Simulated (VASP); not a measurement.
# HfB2 (P6/mmm) in VASP: settings compared, part 2 of 3

VASP 6.6.1. The steps go on from the part before.

## Step 4: Relaxation of shape and atoms at fixed volume, RPBE

This run uses another cell than the first one, of 9.90 Å³/atom, 1.004 times its volume.

INCAR

```
SYSTEM = HfB2
PREC = Accurate
ENCUT = 600
EDIFF = 1E-7
ISMEAR = 0
SIGMA = 0.05
LREAL = .False.
LASPH = .True.
NELM = 100
ALGO = Normal
ISIF = 4
LWAVE = .False.
LCHARG = .False.
GGA = RP
IBRION = 2
NSW = 60
EDIFFG = -0.02
```

KPOINTS

```
regular mesh
0
Gamma
  8 8 8
  0 0 0
```

POSCAR

```
HfB2
1.0
    3.1433302003      0.0000000000      0.0000000000
   -1.5716651001      2.7222038059      0.0000000000
    0.0000000000      0.0000000000      3.4726475530
Hf B
1 2
Direct
    0.0000000000      0.0000000000      0.0000000000
    0.3333333333      0.6666666667      0.5000000000
    0.6666666667      0.3333333333      0.5000000000
```

Potentials or basis: VASP PAW PBE potentials, release 64 (Hf_pv, B).

Run with:

```console
cat potpaw_PBE.64/Hf_pv/POTCAR potpaw_PBE.64/B/POTCAR > POTCAR
mpirun -np 1 vasp_std > vasp.out
```

OUTCAR:

```text
SYSTEM = HfB2
   PREC = Accurate
   ENCUT = 600
   EDIFF = 1E-7
   ISMEAR = 0
   LREAL = .False.
   LASPH = .True.
   NELM = 100
   ISIF = 4
   GGA = RP
   IBRION = 2
   NSW = 60
   EDIFFG = -0.02

 ion  position               nearest neighbor table
   1  0.000  0.000  0.000-   2 2.51   3 2.51   2 2.51   3 2.51   2 2.51   2 2.51   3 2.51   3 2.51
                             3 2.51   3 2.51   2 2.51   2 2.51
   2  0.333  0.667  0.500-   3 1.81   3 1.81   3 1.81   1 2.51   1 2.51   1 2.51   1 2.51   1 2.51
                             1 2.51
   3  0.667  0.333  0.500-   2 1.81   2 1.81   2 1.81   1 2.51   1 2.51   1 2.51   1 2.51   1 2.51
                             1 2.51

  LATTYP: Found a hexagonal cell.
 ALAT       =     3.1433302003
 C/A-ratio  =     1.1047670247

  Lattice vectors:

 A1 = (   3.1433302003,   0.0000000000,   0.0000000000)
 A2 = (  -1.5716651001,   2.7222038059,   0.0000000000)
 A3 = (   0.0000000000,   0.0000000000,   3.4726475530)

Analysis of symmetry for initial positions (statically):
=====================================================================
 Subroutine PRICEL returns:
 Original cell was already a primitive cell.

 Routine SETGRP: Setting up the symmetry group for a
 hexagonal supercell.

 Subroutine GETGRP returns: Found 24 space group operations
 (whereof 24 operations were pure point group operations)
 out of a pool of 24 trial point group operations.

The static configuration has the point symmetry D_6h.

Analysis of symmetry for dynamics (positions and initial velocities):
=====================================================================
 Subroutine PRICEL returns:
 Original cell was already a primitive cell.

 Routine SETGRP: Setting up the symmetry group for a
 hexagonal supercell.

 Subroutine GETGRP returns: Found 24 space group operations
 (whereof 24 operations were pure point group operations)
 out of a pool of 24 trial point group operations.

The dynamic configuration has the point symmetry D_6h.

 Subroutine INISYM returns: Found 24 space group operations
 (whereof 24 operations are pure point group operations),
 and found     1 'primitive' translations

----------------------------------------------------------------------------------------

                                     Primitive cell

  volume of cell :      29.7147

  direct lattice vectors                    reciprocal lattice vectors
     3.143330200  0.000000000  0.000000000     0.318133933  0.183674712  0.000000000
    -1.571665100  2.722203806  0.000000000     0.000000000  0.367349424  0.000000000
     0.000000000  0.000000000  3.472647553     0.000000000  0.000000000  0.287964726

  length of vectors
     3.143330200  3.143330200  3.472647553     0.367349424  0.367349424  0.287964726

  position of ions in fractional coordinates (direct lattice)
     0.000000000  0.000000000  0.000000000
     0.333333333  0.666666667  0.500000000
     0.666666667  0.333333333  0.500000000

  ion indices of the primitive-cell ions
   primitive index   ion index
                 1           1
                 2           2
                 3           3

----------------------------------------------------------------------------------------

 KPOINTS: regular mesh
[... 52 lines left out ...]
   total plane-waves  NPLWV =  21952
   dimension x,y,z NGX =    28 NGY =   28 NGZ =   28
   dimension x,y,z NGXF=    56 NGYF=   56 NGZF=   56
   ions per type =               1   2
   NGX,Y,Z   is equivalent  to a cutoff of  14.81, 14.81, 13.40 a.u.
   NGXF,Y,Z  is equivalent  to a cutoff of  29.62, 29.62, 26.81 a.u.
 SYSTEM =  HfB2
   PREC   = accura    normal or accurate (medium, high low for compatibility)
   ISTART =      0    job   : 0-new  1-cont  2-samecut
   ICHARG =      2    charge: 1-file 2-atom 10-const
   ISPIN  =      1    spin polarized calculation?
   LNONCOLLINEAR =      F non collinear calculations
   LSORBIT =      F    spin-orbit coupling
   LASPH  =      T    aspherical Exc in radial PAW
   ENCUT  =  600.0 eV  44.10 Ry    6.64 a.u.   6.28  6.28  6.94*2*pi/ulx,y,z
   NELM   =    100;   NELMIN=  2; NELMDL= -5     # of ELM steps
   EDIFF  = 0.1E-06   stopping-criterion for ELM
   LREAL  =      F    real-space projection
   EDIFFG = -.2E-01   stopping-criterion for IOM
   NSW    =     60    number of steps for IOM
   IBRION =      2    ionic relax: 0-MD 1-quasi-New 2-CG
   NFREE  =      1    steps in history (QN), initial steepest desc. (CG)
   ISIF   =      4    stress and relaxation
   ISYM   =      2    0-nonsym 1-usesym 2-fastsym
   POTIM  = 0.5000    time-step for ionic-motion
   TEBEG  =    0.0;   TEEND  =   0.0 temperature during run
   PSTRESS=    0.0 pullay stress
   NELECT =      16.0000    total number of electrons
   NUPDOWN=      -1.0000    fix difference up-down
   EMIN   =  10.00;   EMAX   =-10.00  energy-range for DOS
   EFERMI =   0.00;   METHOD = LEGACY
   ISMEAR =     0;   SIGMA  =   0.05  broadening in eV -4-tet -1-fermi 0-gaus
   EFERMI_NEDOS =   21; number of points for ismear=-14 and -15
   IALGO  =     38    algorithm
   IMIX   =      4    mixing-type and parameters
     AMIX     =   0.40;   BMIX     =  1.00
     AMIX_MAG =   1.60;   BMIX_MAG =  1.00
  volume/ion in A,a.u.               =       9.90        66.84
  Fermi-wavevector in a.u.,A,eV,Ry     =   1.331857  2.516845 24.134612  1.773844
  Thomas-Fermi vector in A             =   2.460836
   LORBIT       =      0    0 simple, 1 ext, 2 COOP (PROOUT), +10 PAW based schemes
   GGA     = RP    functional components
   LHFCALC =     F    Hartree Fock is set to
   AEXX    =    0.0000 exact exchange contribution
   IVDW    =     0    specifies the selected vdW correction
   LEPSILON=     F    determine dielectric tensor
   LRPA    =     F    only Hartree local field effects (RPA)
 conjugate gradient relaxation of ions
 non-spin polarized calculation
 Gauss-broadening in eV      SIGMA  =   0.05
  energy-cutoff  :      600.00
  volume of cell :       29.71
 maximum number of plane-waves:      1010
 NGX is ok and might be reduce to    28
   NGX = 13   NGY = 13   NGZ = 13

 number of electron      15.9999999 magnetization

 Free energy of the ion-electron system (eV)
  ---------------------------------------------------
  ext. energy  EPLUGINS =         0.00000000
  ---------------------------------------------------
  free energy    TOTEN  =       -25.27638964 eV

  energy without entropy =      -25.27573323  energy(sigma->0) =      -25.27606143

 E-fermi :   7.7731     XC(G=0): -12.5606

 val. band max:        7.6696430300   @ k =   0.1250   0.0000   0.3750
 cond. band min:       7.7804196734   @ k =   0.1250   0.1250   0.2500
 fundamental gap:      0.1107766434
 Fermi energy:         7.7731350477

 k-point     1 :       0.0000    0.0000    0.0000
  band No.  band energies     occupation
      1     -22.8776      2.00000
      2     -22.3798      2.00000
      3     -22.3798      2.00000
      4      -6.0338      2.00000
      5       4.7970      2.00000
      6       4.8602      2.00000
      7       4.8602      2.00000
      8       5.0028      2.00000
      9      11.8262      0.00000
     10      11.8262      0.00000
     11      12.5024      0.00000
     12      12.5024      0.00000
[... 331 lines left out ...]
 k-point    24 :       0.3750    0.0000    0.2500
  band No.  band energies     occupation
      1     -23.0058      2.00000
      2     -22.8884      2.00000
      3     -22.5147      2.00000
      4      -3.0421      2.00000
      5       0.1163      2.00000
      6       3.6710      2.00000
      7       3.8033      2.00000
      8       5.1073      2.00000
      9       9.3960      0.00000
     10      11.6267      0.00000
     11      12.9533      0.00000
     12      13.7644      0.00000

 [... further k-points ...]

------------------------ aborting loop because EDIFF is reached ----------------------------------------

  FORCE on cell =-STRESS in cart. coord.  units (eV):
  Direction    XX          YY          ZZ          XY          YZ          ZX
  --------------------------------------------------------------------------------------
  -------------------------------------------------------------------------------------
  Total        0.9243395      0.9243395      0.9282639      0.0000000     -0.0000000     -0.0000000
  in kB       49.8391614     49.8391614     50.0507635      0.0000000     -0.0000000     -0.0000000
  external PRESSURE =      49.9096954 kB  Pullay stress =       0.0000000 kB

 VOLUME and BASIS-vectors are now :
 -----------------------------------------------------------------------------
  energy-cutoff  :      600.00
  volume of cell :       29.71
      direct lattice vectors                 reciprocal lattice vectors
     3.143330200  0.000000000  0.000000000     0.318133933  0.183674712  0.000000000
    -1.571665100  2.722203806  0.000000000     0.000000000  0.367349424  0.000000000
     0.000000000  0.000000000  3.472647553     0.000000000  0.000000000  0.287964726

 POSITION                                       TOTAL-FORCE (eV/Angst)
 -----------------------------------------------------------------------------------
      0.00000      0.00000      0.00000         0.000000      0.000000     -0.000000
     -0.00000      1.81480      1.73632        -0.000000      0.000000     -0.000000
      1.57167      0.90740      1.73632         0.000000     -0.000000      0.000000
 -----------------------------------------------------------------------------------
    total drift:                               -0.000000      0.000000      0.000000

  FREE ENERGIE OF THE ION-ELECTRON SYSTEM (eV)
  ---------------------------------------------------
  free  energy   TOTEN  =       -25.2763896378 eV

  energy  without entropy=      -25.2757332287  energy(sigma->0) =      -25.27606143

 reached required accuracy - stopping structural energy minimisation
```

OSZICAR:

```text
N       E                     dE             d eps       ncg     rms          rms(c)
DAV:   1     0.358770115944E+02    0.35877E+02   -0.92638E+03  1200   0.143E+03
DAV:   2    -0.256174767674E+02   -0.61494E+02   -0.57189E+02  1536   0.258E+02
DAV:   3    -0.275559927669E+02   -0.19385E+01   -0.19079E+01  1580   0.349E+01
DAV:   4    -0.275706436875E+02   -0.14651E-01   -0.14641E-01  1448   0.330E+00
DAV:   5    -0.275708063839E+02   -0.16270E-03   -0.16267E-03  1560   0.278E-01    0.526E+01
DAV:   6    -0.253846956969E+02    0.21861E+01   -0.50322E+00  1428   0.147E+01    0.383E+01
DAV:   7    -0.253412040130E+02    0.43492E-01   -0.15794E+00  1504   0.877E+00    0.114E+01
DAV:   8    -0.252792753376E+02    0.61929E-01   -0.41213E-01  1400   0.453E+00    0.164E+00
DAV:   9    -0.252764040673E+02    0.28713E-02   -0.23719E-02  1396   0.124E+00    0.236E-01
DAV:  10    -0.252763909014E+02    0.13166E-04   -0.56729E-04  1424   0.213E-01    0.312E-01
DAV:  11    -0.252763933264E+02   -0.24250E-05   -0.86046E-05  1452   0.747E-02    0.144E-01
DAV:  12    -0.252763893919E+02    0.39345E-05   -0.10211E-05  1456   0.279E-02    0.173E-02
DAV:  13    -0.252763896231E+02   -0.23112E-06   -0.42919E-07  1472   0.660E-03    0.275E-03
DAV:  14    -0.252763896378E+02   -0.14706E-07   -0.62157E-09   824   0.726E-04
   1 F= -.25276390E+02 E0= -.25276061E+02  d E =-.252764E+02
```

CONTCAR:

```text
HfB2
   1.00000000000000
     3.1433302002999999    0.0000000000000000    0.0000000000000000
    -1.5716651000999999    2.7222038059000000    0.0000000000000000
     0.0000000000000000    0.0000000000000000    3.4726475529999998
  Hf              B
     1     2
Direct
     0.0000000000000000    0.0000000000000000    0.0000000000000000
     0.3333333332999970    0.6666666667000030    0.5000000000000000
     0.6666666667000030    0.3333333332999970    0.5000000000000000

  0.00000000E+00  0.00000000E+00  0.00000000E+00
  0.00000000E+00  0.00000000E+00  0.00000000E+00
  0.00000000E+00  0.00000000E+00  0.00000000E+00
```

Run time: 11 s. Hardware: 1 thread of Intel Xeon 6975P-C (Granite Rapids), shared host; peak memory 0.17 GiB.

Results:

| Quantity | Value |
| --- | --- |
| Free energy | -25.2764 eV |
| Pressure after relaxing | 5.0 GPa |
| Band gap on the k mesh | zero (band 8 reaches 8.34 eV, above the bottom of band 9 at 7.78 eV) |

Final structure:
```
Hf B
1.0
     3.14333    0.00000    0.00000
    -1.57167    2.72220    0.00000
     0.00000    0.00000    3.47265
Hf B
1 2
Direct
  0.00000 0.00000 0.00000
  0.33333 0.66667 0.50000
  0.66667 0.33333 0.50000
```

Levels at points of the mesh, in eV from the Fermi level:
```csv
k point,band 6,band 7,band 8,band 9,band 10,band 11
"(0.00, 0.00, 0.00)",-2.91,-2.91,-2.77,4.05,4.05,4.73
"(0.50, 0.00, 0.00)",-4.10,-3.45,-2.86,2.12,2.75,5.60
"(0.00, 0.00, 0.50)",-1.21,-1.21,0.30,0.30,1.03,1.03
"(0.50, 0.00, 0.50)",-4.98,-4.70,-2.70,3.94,4.24,6.27
```

Caveat: the relaxation stopped at its first step, so nothing moved; the PAW data sets were made with another functional, which shifts forces and pressure a little; spin-orbit coupling is left out, which moves the levels of the heavy elements.

[end of part 2 of 3]
